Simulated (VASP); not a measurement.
# Ge (Fd-3m) in VASP: single point with PBEsol

Aim: the single point of Ge with PBEsol.

All numbers are computed with VASP 6.6.1; they aren't measurements. Logs are shortened: lines on timing, memory, paths and dates and some standing lists are left out, and cuts for length are marked.

## (1) The cell of the first run

Symmetry: Fd-3m, No. 227, cubic system. The conventional cell has a = 5.676 Å, b = 5.676 Å, c = 5.676 Å, α = 90.00°, β = 90.00°, γ = 90.00°. Ge (site symmetry -43m) has 4 Ge at 2.46 Å within 3.2 Å.

## (2) Single point, PBEsol

Input file INCAR:

```
ALGO = Normal ; EDIFF = 1E-6
ENCUT = 500 ; GGA = PS
GGA_COMPAT = False ; ISIF = 2
ISMEAR = 0 ; LASPH = True
LCHARG = False ; LREAL = False
LWAVE = False ; NBANDS = 21
NELM = 120 ; PREC = Accurate
SIGMA = 0.1
```

Input file KPOINTS:

```
k-points
0
Gamma
  12 12 12
```

Input file POSCAR:

```
Ge
1.0
    0.0000000000      2.8379042581      2.8379042581
    2.8379042581      0.0000000000      2.8379042581
    2.8379042581      2.8379042581      0.0000000000
Ge
2
Direct
    0.0000000000      0.0000000000      0.0000000000
    0.2500000000      0.2500000000      0.2500000000
```

Potentials or basis: VASP PAW PBE potentials, release 64 (Ge_d).

Launch:

```sh
cat potpaw_PBE.64/Ge_d/POTCAR > POTCAR
mpirun -np 1 vasp_std > vasp.out
```

OUTCAR:

```text
EDIFF = 1E-6
   ENCUT = 500
   GGA = PS
   ISIF = 2
   ISMEAR = 0
   LASPH = True
   LREAL = False
   NELM = 120
   PREC = Accurate

 ion  position               nearest neighbor table
   1  0.000  0.000  0.000-   2 2.46   2 2.46   2 2.46   2 2.46
   2  0.250  0.250  0.250-   1 2.46   1 2.46   1 2.46   1 2.46

  LATTYP: Found a face centered cubic cell.
 ALAT       =     5.6758085162

  Lattice vectors:

 A1 = (   0.0000000000,   2.8379042581,   2.8379042581)
 A2 = (   2.8379042581,   0.0000000000,   2.8379042581)
 A3 = (   2.8379042581,   2.8379042581,   0.0000000000)

Analysis of symmetry for initial positions (statically):
=====================================================================
 Subroutine PRICEL returns:
 Original cell was already a primitive cell.

 Routine SETGRP: Setting up the symmetry group for a
 face centered cubic supercell.

 Subroutine GETGRP returns: Found 48 space group operations
 (whereof 24 operations were pure point group operations)
 out of a pool of 48 trial point group operations.

The static configuration has the point symmetry T_d .
 The point group associated with its full space group is O_h .

Analysis of symmetry for dynamics (positions and initial velocities):
=====================================================================
 Subroutine PRICEL returns:
 Original cell was already a primitive cell.

 Routine SETGRP: Setting up the symmetry group for a
 face centered cubic supercell.

 Subroutine GETGRP returns: Found 48 space group operations
 (whereof 24 operations were pure point group operations)
 out of a pool of 48 trial point group operations.

The dynamic configuration has the point symmetry T_d .
 The point group associated with its full space group is O_h .

 Subroutine INISYM returns: Found 48 space group operations
 (whereof 24 operations are pure point group operations),
 and found     1 'primitive' translations

----------------------------------------------------------------------------------------

                                     Primitive cell

  volume of cell :      45.7113

  direct lattice vectors                    reciprocal lattice vectors
     0.000000000  2.837904258  2.837904258    -0.176186353  0.176186353  0.176186353
     2.837904258  0.000000000  2.837904258     0.176186353 -0.176186353  0.176186353
     2.837904258  2.837904258  0.000000000     0.176186353  0.176186353 -0.176186353

  length of vectors
     4.013402691  4.013402691  4.013402691     0.305163714  0.305163714  0.305163714

  position of ions in fractional coordinates (direct lattice)
     0.000000000  0.000000000  0.000000000
     0.250000000  0.250000000  0.250000000

  ion indices of the primitive-cell ions
   primitive index   ion index
                 1           1
                 2           2

----------------------------------------------------------------------------------------

 KPOINTS: k-points

Automatic generation of k-mesh.
 Grid dimensions read from file:
 generate k-points for:   12   12   12

 Generating k-lattice:

  Cartesian coordinates                     Fractional coordinates (reciprocal lattice)
    -0.014682196  0.014682196  0.014682196     0.083333333  0.000000000  0.000000000
     0.014682196 -0.014682196  0.014682196     0.000000000  0.083333333  0.000000000
     0.014682196  0.014682196 -0.014682196     0.000000000  0.000000000  0.083333333

  Length of vectors
     0.025430310  0.025430310  0.025430310

  Shift w.r.t. Gamma in fractional coordinates (k-lattice)
     0.000000000  0.000000000  0.000000000

 Subroutine IBZKPT returns following result:
 ===========================================

 Found     72 irreducible k-points:

 Following reciprocal coordinates:
            Coordinates               Weight
  0.000000  0.000000  0.000000      1.000000
  0.083333  0.000000  0.000000      8.000000
  0.166667  0.000000  0.000000      8.000000
  0.250000  0.000000  0.000000      8.000000
  0.333333  0.000000  0.000000      8.000000
  0.416667  0.000000  0.000000      8.000000
[... 16 lines left out ...]
  0.500000  0.166667  0.000000     24.000000
 -0.416667  0.166667  0.000000     24.000000
 [... further k-points ...]
   k-points           NKPTS =     72   k-points in BZ     NKDIM =     72   number of bands    NBANDS=     21
   number of dos      NEDOS =    301   number of ions     NIONS =      2
   total plane-waves  NPLWV =  27000
   dimension x,y,z NGX =    30 NGY =   30 NGZ =   30
   dimension x,y,z NGXF=    60 NGYF=   60 NGZF=   60
   ions per type =               2
   NGX,Y,Z   is equivalent  to a cutoff of  12.43, 12.43, 12.43 a.u.
   NGXF,Y,Z  is equivalent  to a cutoff of  24.85, 24.85, 24.85 a.u.
 SYSTEM =  unknown system
   PREC   = accura    normal or accurate (medium, high low for compatibility)
   ISTART =      0    job   : 0-new  1-cont  2-samecut
   ICHARG =      2    charge: 1-file 2-atom 10-const
   ISPIN  =      1    spin polarized calculation?
   LNONCOLLINEAR =      F non collinear calculations
   LSORBIT =      F    spin-orbit coupling
   LASPH  =      T    aspherical Exc in radial PAW
   ENCUT  =  500.0 eV  36.75 Ry    6.06 a.u.   7.32  7.32  7.32*2*pi/ulx,y,z
   NELM   =    120;   NELMIN=  2; NELMDL= -5     # of ELM steps
   EDIFF  = 0.1E-05   stopping-criterion for ELM
   LREAL  =      F    real-space projection
   EDIFFG = 0.1E-04   stopping-criterion for IOM
   NSW    =      0    number of steps for IOM
   IBRION =     -1    ionic relax: 0-MD 1-quasi-New 2-CG
   NFREE  =      0    steps in history (QN), initial steepest desc. (CG)
   ISIF   =      2    stress and relaxation
   ISYM   =      2    0-nonsym 1-usesym 2-fastsym
   POTIM  = 0.5000    time-step for ionic-motion
   TEBEG  =    0.0;   TEEND  =   0.0 temperature during run
   PSTRESS=    0.0 pullay stress
   NELECT =      28.0000    total number of electrons
   NUPDOWN=      -1.0000    fix difference up-down
   EMIN   =  10.00;   EMAX   =-10.00  energy-range for DOS
   EFERMI =   0.00;   METHOD = LEGACY
   ISMEAR =     0;   SIGMA  =   0.10  broadening in eV -4-tet -1-fermi 0-gaus
   EFERMI_NEDOS =   21; number of points for ismear=-14 and -15
   IALGO  =     38    algorithm
   IMIX   =      4    mixing-type and parameters
     AMIX     =   0.40;   BMIX     =  1.00
     AMIX_MAG =   1.60;   BMIX_MAG =  1.00
  volume/ion in A,a.u.               =      22.86       154.24
  Fermi-wavevector in a.u.,A,eV,Ry     =   1.390336  2.627354 26.300527  1.933034
  Thomas-Fermi vector in A             =   2.514281
   LORBIT       =      0    0 simple, 1 ext, 2 COOP (PROOUT), +10 PAW based schemes
   GGA     = PS    functional components
   LHFCALC =     F    Hartree Fock is set to
   AEXX    =    0.0000 exact exchange contribution
   IVDW    =     0    specifies the selected vdW correction
   LEPSILON=     F    determine dielectric tensor
   LRPA    =     F    only Hartree local field effects (RPA)
 non-spin polarized calculation
 Gauss-broadening in eV      SIGMA  =   0.10
  energy-cutoff  :      500.00
  volume of cell :       45.71
 maximum number of plane-waves:      1211
 NGX is ok and might be reduce to    30

 number of electron      28.0000014 magnetization

 Free energy of the ion-electron system (eV)
  ---------------------------------------------------
  ext. energy  EPLUGINS =         0.00000000
  ---------------------------------------------------
  free energy    TOTEN  =        -9.87352142 eV

  energy without entropy =       -9.87326958  energy(sigma->0) =       -9.87339550

 E-fermi :   4.7776     XC(G=0): -10.0838

 val. band max:        4.7688903492   @ k =   0.0000   0.0000   0.0000
 cond. band min:       4.8626534838   @ k =   0.5000   0.0000   0.0000
 fundamental gap:      0.0937631346
 Fermi energy:         4.7776073869

 k-point     1 :       0.0000    0.0000    0.0000
  band No.  band energies     occupation
      1     -19.9802      2.00000
      2     -19.9802      2.00000
      3     -19.9802      2.00000
      4     -19.9442      2.00000
      5     -19.9442      2.00000
      6     -19.7373      2.00000
[... 13 lines left out ...]
     20      14.2237      0.00000
     21      14.2237      0.00000

 k-point     2 :       0.0833    0.0000    0.0000
  band No.  band energies     occupation
      1     -19.9843      2.00000
      2     -19.9843      2.00000
      3     -19.9790      2.00000
      4     -19.9386      2.00000
      5     -19.9386      2.00000
      6     -19.7440      2.00000
[... 13 lines left out ...]
     20      13.6286      0.00000
     21      13.6286      0.00000

 k-point     3 :       0.1667    0.0000    0.0000
  band No.  band energies     occupation
      1     -19.9917      2.00000
      2     -19.9917      2.00000
      3     -19.9758      2.00000
      4     -19.9272      2.00000
      5     -19.9272      2.00000
      6     -19.7541      2.00000
[... 13 lines left out ...]
     20      13.0602      0.00000
     21      13.0602      0.00000

 k-point     4 :       0.2500    0.0000    0.0000
  band No.  band energies     occupation
      1     -19.9979      2.00000
      2     -19.9979      2.00000
      3     -19.9716      2.00000
      4     -19.9163      2.00000
      5     -19.9163      2.00000
      6     -19.7627      2.00000
[... 13 lines left out ...]
     20      13.0365      0.00000
     21      13.0365      0.00000

 k-point     5 :       0.3333    0.0000    0.0000
  band No.  band energies     occupation
      1     -20.0018      2.00000
      2     -20.0018      2.00000
      3     -19.9672      2.00000
      4     -19.9085      2.00000
      5     -19.9085      2.00000
      6     -19.7682      2.00000
[... 13 lines left out ...]
     20      13.6734      0.00000
     21      13.6734      0.00000
[... 382 lines left out ...]
     20      14.3287      0.00000
     21      14.9923      0.00000

 k-point    22 :       0.4167    0.1667    0.0000
  band No.  band energies     occupation
      1     -20.0165      2.00000
      2     -20.0041      2.00000
      3     -19.9570      2.00000
      4     -19.8987      2.00000
      5     -19.8784      2.00000
      6     -19.8140      2.00000
[... 13 lines left out ...]
     20      14.8575      0.00000
     21      15.8551      0.00000

 k-point    23 :       0.5000    0.1667    0.0000
  band No.  band energies     occupation
      1     -20.0204      2.00000
      2     -20.0075      2.00000
      3     -19.9464      2.00000
      4     -19.8900      2.00000
      5     -19.8818      2.00000
      6     -19.8072      2.00000
[... 13 lines left out ...]
     20      15.6229      0.00000
     21      15.9122      0.00000

 k-point    24 :      -0.4167    0.1667    0.0000
  band No.  band energies     occupation
      1     -20.0206      2.00000
      2     -20.0099      2.00000
      3     -19.9407      2.00000
      4     -19.8909      2.00000
      5     -19.8838      2.00000
      6     -19.7939      2.00000
[... 13 lines left out ...]
     20      14.3689      0.00000
     21      14.9436      0.00000

 [... further k-points ...]
[... 5 lines left out ...]
  --------------------------------------------------------------------------------------
  -------------------------------------------------------------------------------------
  Total       -0.1385622     -0.1385622     -0.1385622      0.0000000      0.0000000      0.0000000
  in kB       -4.8565988     -4.8565988     -4.8565988      0.0000000      0.0000000      0.0000000
  external PRESSURE =      -4.8565988 kB  Pullay stress =       0.0000000 kB

 VOLUME and BASIS-vectors are now :
 -----------------------------------------------------------------------------
  energy-cutoff  :      500.00
  volume of cell :       45.71
      direct lattice vectors                 reciprocal lattice vectors
     0.000000000  2.837904258  2.837904258    -0.176186353  0.176186353  0.176186353
     2.837904258  0.000000000  2.837904258     0.176186353 -0.176186353  0.176186353
     2.837904258  2.837904258  0.000000000     0.176186353  0.176186353 -0.176186353

 POSITION                                       TOTAL-FORCE (eV/Angst)
 -----------------------------------------------------------------------------------
      0.00000      0.00000      0.00000         0.000000      0.000000      0.000000
      1.41895      1.41895      1.41895        -0.000000      0.000000     -0.000000
 -----------------------------------------------------------------------------------
    total drift:                                0.000000      0.000000      0.000000

  FREE ENERGIE OF THE ION-ELECTRON SYSTEM (eV)
  ---------------------------------------------------
  free  energy   TOTEN  =        -9.8735214235 eV

  energy  without entropy=       -9.8732695778  energy(sigma->0) =       -9.87339550
```

Run time: 30 s. Hardware: 1 thread of Intel Xeon 8481C, shared host; peak memory 0.2 GiB.

What came out:

```yaml
Free_energy: -9.8735 eV
Pressure: -0.5 GPa
Band_gap_on_the_k_mesh: zero (filled and empty bands touch)
```

Levels at points of the mesh, in eV from the Fermi level:
| k point | band 10 | band 11 | band 12 | band 13 | band 14 | band 15 | band 16 | band 17 | band 18 | band 19 |
| --- | --- | --- | --- | --- | --- | --- | --- | --- | --- | --- |
| (0.00, 0.00, 0.00) | -24.50 | -12.73 | -0.10 | -0.01 | -0.01 | -0.01 | 2.52 | 2.52 | 2.52 | 6.19 |
| (0.50, 0.00, 0.00) | -24.48 | -10.66 | -7.59 | -1.40 | -1.40 | 0.09 | 3.70 | 3.70 | 6.95 | 10.36 |
| (0.50, 0.50, 0.00) | -24.46 | -8.87 | -8.87 | -3.06 | -3.06 | 0.67 | 0.67 | 9.40 | 9.40 | 11.41 |

Caveat: semilocal functionals underestimate gaps, and a narrow one can read as zero; the PAW data sets were made with another functional, which shifts forces and pressure a little.

The gap in the log of VASP goes by the Fermi energy; the results here count the filled bands.